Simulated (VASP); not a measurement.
# Cd4SeS3 (P4/mmm) in VASP: notebook, part 2 of 2

VASP 6.6.1.

## (3) Single point, PBE

This run uses another cell than the first one, of 21.19 Å³/atom.

The input, INCAR:

```
PREC = Accurate ; ENCUT = 500
EDIFF = 1E-6 ; ISMEAR = 0
SIGMA = 0.15 ; LREAL = F
LASPH = T ; NELM = 120
ALGO = Normal ; ISIF = 2
LWAVE = F ; LCHARG = F
GGA = PE ; NBANDS = 46
GGA_COMPAT = F
```

The input, KPOINTS:

```
regular mesh
0
Gamma
  3 3 1
```

The input, POSCAR:

```
Cd4SeS3
1.0
    3.4230377542      0.0000000000      0.0000000000
    0.0000000000      3.4230377542      0.0000000000
    0.0000000000      0.0000000000     14.4657126674
Cd Se S
4 1 3
Direct
    0.0000000000      0.0000000000      0.8453167698
    0.0000000000      0.0000000000      0.1546832302
    0.0000000000      0.0000000000      0.3857508737
    0.0000000000      0.0000000000      0.6142491263
    0.5000000000      0.5000000000      0.0000000000
    0.5000000000      0.5000000000      0.2519002745
    0.5000000000      0.5000000000      0.5000000000
    0.5000000000      0.5000000000      0.7480997255
```

Potentials or basis: VASP PAW PBE potentials, release 64 (Cd, Se, S).

The run is started by

```bash
cat potpaw_PBE.64/Cd/POTCAR potpaw_PBE.64/Se/POTCAR potpaw_PBE.64/S/POTCAR > POTCAR
mpirun -np 1 vasp_std > vasp.out
```

OUTCAR:

```text
PREC = Accurate
   ENCUT = 500
   EDIFF = 1E-6
   ISMEAR = 0
   LREAL = F
   LASPH = T
   NELM = 120
   ISIF = 2
   GGA = PE

 ion  position               nearest neighbor table
   1  0.000  0.000  0.845-   8 2.80   8 2.80   8 2.80   8 2.80   4 3.34
   2  0.000  0.000  0.155-   6 2.80   6 2.80   6 2.80   6 2.80   3 3.34
   3  0.000  0.000  0.386-   7 2.93   7 2.93   7 2.93   7 2.93   6 3.10   6 3.10   6 3.10   6 3.10
                             4 3.31   2 3.34
   4  0.000  0.000  0.614-   7 2.93   7 2.93   7 2.93   7 2.93   8 3.10   8 3.10   8 3.10   8 3.10
                             3 3.31   1 3.34
   5  0.500  0.500  0.000-
   6  0.500  0.500  0.252-   2 2.80   2 2.80   2 2.80   2 2.80   3 3.10   3 3.10   3 3.10   3 3.10

   7  0.500  0.500  0.500-   3 2.93   4 2.93   3 2.93   4 2.93   3 2.93   4 2.93   3 2.93   4 2.93

   8  0.500  0.500  0.748-   1 2.80   1 2.80   1 2.80   1 2.80   4 3.10   4 3.10   4 3.10   4 3.10

  LATTYP: Found a simple tetragonal cell.
 ALAT       =     3.4230377542
 C/A-ratio  =     4.2259868883

  Lattice vectors:

 A1 = (   3.4230377542,   0.0000000000,   0.0000000000)
 A2 = (   0.0000000000,   3.4230377542,   0.0000000000)
 A3 = (   0.0000000000,   0.0000000000,  14.4657126674)

Analysis of symmetry for initial positions (statically):
=====================================================================
 Subroutine PRICEL returns:
 Original cell was already a primitive cell.

 Routine SETGRP: Setting up the symmetry group for a
 simple tetragonal supercell.

 Subroutine GETGRP returns: Found 16 space group operations
 (whereof 16 operations were pure point group operations)
 out of a pool of 16 trial point group operations.

The static configuration has the point symmetry D_4h.

Analysis of symmetry for dynamics (positions and initial velocities):
=====================================================================
 Subroutine PRICEL returns:
 Original cell was already a primitive cell.
[... 122 lines left out ...]
   LORBIT       =      0    0 simple, 1 ext, 2 COOP (PROOUT), +10 PAW based schemes
   GGA     = PE    functional components
   LHFCALC =     F    Hartree Fock is set to
   AEXX    =    0.0000 exact exchange contribution
   IVDW    =     0    specifies the selected vdW correction
   LEPSILON=     F    determine dielectric tensor
   LRPA    =     F    only Hartree local field effects (RPA)
 non-spin polarized calculation
 Gauss-broadening in eV      SIGMA  =   0.15
  energy-cutoff  :      500.00
  volume of cell :      169.50
 maximum number of plane-waves:      4324
 NGX is ok and might be reduce to    28

 number of electron      72.0000008 magnetization

 Free energy of the ion-electron system (eV)
  ---------------------------------------------------
  ext. energy  EPLUGINS =         0.00000000
  ---------------------------------------------------
  free energy    TOTEN  =       -18.25994663 eV

  energy without entropy =      -18.20589376  energy(sigma->0) =      -18.23292020

 E-fermi :   3.7027     XC(G=0): -10.4310

 val. band max:        3.6406059890   @ k =   0.3333   0.0000   0.0000
 cond. band min:       3.8523315235   @ k =   0.3333   0.0000   0.0000
 fundamental gap:      0.2117255345
 Fermi energy:         3.7026757722

 k-point     1 :       0.0000    0.0000    0.0000
  band No.  band energies     occupation
      1      -9.9007      2.00000
      2      -9.5461      2.00000
      3      -9.4410      2.00000
      4      -9.0610      2.00000
      5      -5.3689      2.00000
      6      -5.3448      2.00000
[... 136 lines left out ...]
     45       8.0352      0.00000
     46       8.3892      0.00000

------------------------ aborting loop because EDIFF is reached ----------------------------------------

  FORCE on cell =-STRESS in cart. coord.  units (eV):
  Direction    XX          YY          ZZ          XY          YZ          ZX
  --------------------------------------------------------------------------------------
  -------------------------------------------------------------------------------------
  Total        0.3138706      0.3138706      0.5015267      0.0000000     -0.0000000      0.0000000
  in kB        2.9668666      2.9668666      4.7406884      0.0000000     -0.0000000      0.0000000
  external PRESSURE =       3.5581405 kB  Pullay stress =       0.0000000 kB

 VOLUME and BASIS-vectors are now :
 -----------------------------------------------------------------------------
  energy-cutoff  :      500.00
  volume of cell :      169.50
      direct lattice vectors                 reciprocal lattice vectors
     3.423037754  0.000000000  0.000000000     0.292138174  0.000000000  0.000000000
     0.000000000  3.423037754  0.000000000     0.000000000  0.292138174  0.000000000
     0.000000000  0.000000000 14.465712667     0.000000000  0.000000000  0.069128983

 POSITION                                       TOTAL-FORCE (eV/Angst)
 -----------------------------------------------------------------------------------
      0.00000      0.00000     12.22811        -0.000000      0.000000      0.025195
      0.00000      0.00000      2.23760        -0.000000     -0.000000     -0.025195
      0.00000      0.00000      5.58016         0.000000     -0.000000      0.035983
      0.00000      0.00000      8.88555        -0.000000     -0.000000     -0.035983
      1.71152      1.71152      0.00000         0.000000     -0.000000     -0.000000
      1.71152      1.71152      3.64392         0.000000     -0.000000      0.043342
      1.71152      1.71152      7.23286         0.000000     -0.000000     -0.000000
      1.71152      1.71152     10.82180         0.000000     -0.000000     -0.043342
 -----------------------------------------------------------------------------------
    total drift:                               -0.000000      0.000000      0.000000

  FREE ENERGIE OF THE ION-ELECTRON SYSTEM (eV)
  ---------------------------------------------------
  free  energy   TOTEN  =       -18.2599466331 eV

  energy  without entropy=      -18.2058937604  energy(sigma->0) =      -18.23292020
```

OSZICAR:

```text
N       E                     dE             d eps       ncg     rms          rms(c)
DAV:   1     0.512810920386E+03    0.51281E+03   -0.34534E+04   276   0.143E+03
DAV:   2     0.129834459135E+02   -0.49983E+03   -0.47990E+03   308   0.362E+02
DAV:   3    -0.208533697194E+02   -0.33837E+02   -0.33398E+02   328   0.908E+01
DAV:   4    -0.213334274478E+02   -0.48006E+00   -0.47948E+00   306   0.967E+00
DAV:   5    -0.213409565179E+02   -0.75291E-02   -0.75183E-02   314   0.114E+00    0.126E+01
DAV:   6    -0.189707154174E+02    0.23702E+01   -0.15734E+01   308   0.189E+01    0.118E+01
DAV:   7    -0.183303393873E+02    0.64038E+00   -0.33880E+00   330   0.854E+00    0.820E+00
DAV:   8    -0.183387250082E+02   -0.83856E-02   -0.57761E-01   338   0.535E+00    0.313E+00
DAV:   9    -0.182592604376E+02    0.79465E-01   -0.23892E-01   328   0.323E+00    0.337E-01
DAV:  10    -0.182600135876E+02   -0.75315E-03   -0.23653E-02   308   0.829E-01    0.234E-01
DAV:  11    -0.182598721926E+02    0.14139E-03   -0.22693E-03   352   0.283E-01    0.154E-01
DAV:  12    -0.182599542056E+02   -0.82013E-04   -0.48964E-04   316   0.117E-01    0.575E-02
DAV:  13    -0.182599660726E+02   -0.11867E-04   -0.19231E-04   322   0.711E-02    0.328E-02
DAV:  14    -0.182599459759E+02    0.20097E-04   -0.42283E-05   314   0.371E-02    0.120E-02
DAV:  15    -0.182599466331E+02   -0.65718E-06   -0.62494E-06   246   0.112E-02
   1 F= -.18259947E+02 E0= -.18232920E+02  d E =-.540529E-01
```

It used 41 s of CPU time on 1 thread of Intel(R) Xeon(R) Processor (Emerald Rapids), on a shared host.

Results:

```
Free energy            : -18.2599 eV
Pressure               : 0.4 GPa
Largest force          : 0.043 eV/Å
Band gap on the k mesh : zero (bands 36 and 37 overlap by 0.08 eV)
```

Forces in eV/Å, atoms in the order of the input:
```
Cd   0.000  0.000  0.025
Cd   0.000  0.000 -0.025
Cd   0.000  0.000  0.036
Cd   0.000  0.000 -0.036
Se   0.000  0.000  0.000
S    0.000  0.000  0.043
S    0.000  0.000  0.000
S    0.000  0.000 -0.043
```

Caveat: the k points lie up to 0.61 Å⁻¹ apart; semilocal functionals underestimate gaps, and a narrow one can read as zero.

## (4) Relaxation of cell and atoms, PBE

This run uses another cell than the first one, of 22.73 Å³/atom.

The input, INCAR:

```
PREC = Accurate
ENCUT = 500
EDIFF = 1E-7
ISMEAR = 0
SIGMA = 0.15
LREAL = F
LASPH = T
NELM = 120
ALGO = Normal
ISIF = 3
LWAVE = F
LCHARG = F
GGA = PE
IBRION = 2
NSW = 36
EDIFFG = -0.08
GGA_COMPAT = F
NELMIN = 4
```

The input, KPOINTS:

```
Automatic mesh
0
Gamma
  3 3 1
```

The input, POSCAR:

```
Cd4SeS3
1.0
    3.5453825600      0.0000000000      0.0000000000
    0.0000000000      3.5453825600      0.0000000000
    0.0000000000      0.0000000000     14.4687890800
Cd Se S
4 1 3
Direct
    0.0000000000      0.0000000000      0.8575239800
    0.0000000000      0.0000000000      0.1424760200
    0.0000000000      0.0000000000      0.3809790000
    0.0000000000      0.0000000000      0.6190210000
    0.5000000000      0.5000000000      0.0000000000
    0.5000000000      0.5000000000      0.2627250000
    0.5000000000      0.5000000000      0.5000000000
    0.5000000000      0.5000000000      0.7372750000
```

The run is started by

```bash
cat potpaw_PBE.64/Cd/POTCAR potpaw_PBE.64/Se/POTCAR potpaw_PBE.64/S/POTCAR > POTCAR
mpirun -np 1 vasp_std > vasp.out
```

Run time: 5.2 min. Hardware: 1 thread of Intel Xeon (Emerald Rapids), shared host; peak memory 0.3 GiB.

Results (log left out):

```yaml
Free_energy: -18.2538 eV
Relaxed_volume: 21.15 Å³/atom
Relaxed_cell: a = 3.429 Å, b = 3.429 Å, c = 14.393 Å, α = 90.00°, β = 90.00°, γ = 90.00°
Space_group_after_relaxing_to_0.1_Å: P4/mmm (No. 123)
Energy_gained_by_relaxing: 43.7 meV/atom
Ionic_steps: 8
Pressure_after_relaxing: 0.3 GPa
Largest_force_after_relaxing: 0.079 eV/Å
Band_gap_on_the_k_mesh: zero (bands 36 and 37 overlap by 0.09 eV)
```

Forces in eV/Å, atoms in the order of the input:
```
Cd   0.000  0.000 -0.038
Cd   0.000  0.000  0.038
Cd   0.000  0.000  0.075
Cd   0.000  0.000 -0.075
Se   0.000  0.000  0.000
S    0.000  0.000  0.079
S    0.000  0.000  0.000
S    0.000  0.000 -0.079
```

Stress tensor (GPa, compression positive):
```
0.10 0.00 0.00
0.00 0.10 0.00
0.00 0.00 0.60
```

The path:
| step | energy change (eV) | largest force (eV/Å) | pressure (GPa) | volume (Å³) |
| --- | --- | --- | --- | --- |
| 1 | 0.0000 | 0.5058 | -3.97 | 181.87 |
| 2 | -0.2292 | 0.4958 | 0.36 | 167.42 |
| 3 | -0.2294 | 0.4942 | 0.51 | 167.01 |
| 4 | -0.2669 | 0.3897 | 0.41 | 167.24 |
| 5 | -0.3091 | 0.2321 | 0.34 | 167.76 |
| 6 | -0.3414 | 0.1411 | -0.12 | 169.60 |
| 7 | -0.3459 | 0.1268 | -0.34 | 170.59 |
| 8 | -0.3499 | 0.0791 | 0.27 | 169.23 |

Final structure:
```yaml
crystal:
  lattice:
    - [3.42892, 0.00000, 0.00000]
    - [0.00000, 3.42892, 0.00000]
    - [0.00000, 0.00000, 14.39321]
  atoms:
    - { symbol: Cd, position: [0.00000, 0.00000, 0.84875] }
    - { symbol: Cd, position: [0.00000, 0.00000, 0.15125] }
    - { symbol: Cd, position: [0.00000, 0.00000, 0.38417] }
    - { symbol: Cd, position: [0.00000, 0.00000, 0.61583] }
    - { symbol: Se, position: [0.50000, 0.50000, 0.00000] }
    - { symbol: S, position: [0.50000, 0.50000, 0.25034] }
    - { symbol: S, position: [0.50000, 0.50000, 0.50000] }
    - { symbol: S, position: [0.50000, 0.50000, 0.74966] }
```

Levels at points of the mesh, in eV from the Fermi level:
```tsv
k point	band 33	band 34	band 35	band 36	band 37	band 38	band 39	band 40
(0.00, 0.00, 0.00)	-0.93	-0.70	-0.70	-0.14	-0.14	0.87	1.13	2.97
```

Caveat: the k points lie up to 0.61 Å⁻¹ apart in the final cell; semilocal functionals underestimate gaps, and a narrow one can read as zero; the relaxation stopped at a loose force limit of 0.08 eV/Å, so its end isn't a converged minimum.

## (5) Summary

| task | cell | k mesh | gap on the mesh (eV) | pressure (GPa) | largest force (eV/Å) |
| --- | --- | --- | --- | --- | --- |
| single point | a = 7.072, b = 7.072, c = 5.432 Å, 8 atoms, atomic positions A | 2 × 2 × 2 | none | 0.1 | 0.05 |
| single point | a = 3.423, b = 3.423, c = 14.466 Å, 8 atoms, atomic positions B | 3 × 3 × 1 | none | 0.4 | 0.04 |
| relaxation of cell and atoms | relaxed from a = 3.545, b = 3.545, c = 14.469 Å, 8 atoms, atomic positions C | 3 × 3 × 1 | none | 0.3 | 0.08 |

Alike in all rows: level PBE; potentials or basis VASP PAW PBE potentials, release 64 (Cd, Se, S); no spin polarisation; cutoff (eV) 500; smearing gaussian 0.15 eV.

Caveats: all runs use coarse meshes; semilocal functionals underestimate gaps, and a narrow one can read as zero; the relaxation stopped at a loose force limit of 0.08 eV/Å, so its end isn't a converged minimum (at least some runs).

Absolute energies hang on the potentials; compare differences alone.

The gap in the log of VASP goes by the Fermi energy; the results here count the filled bands.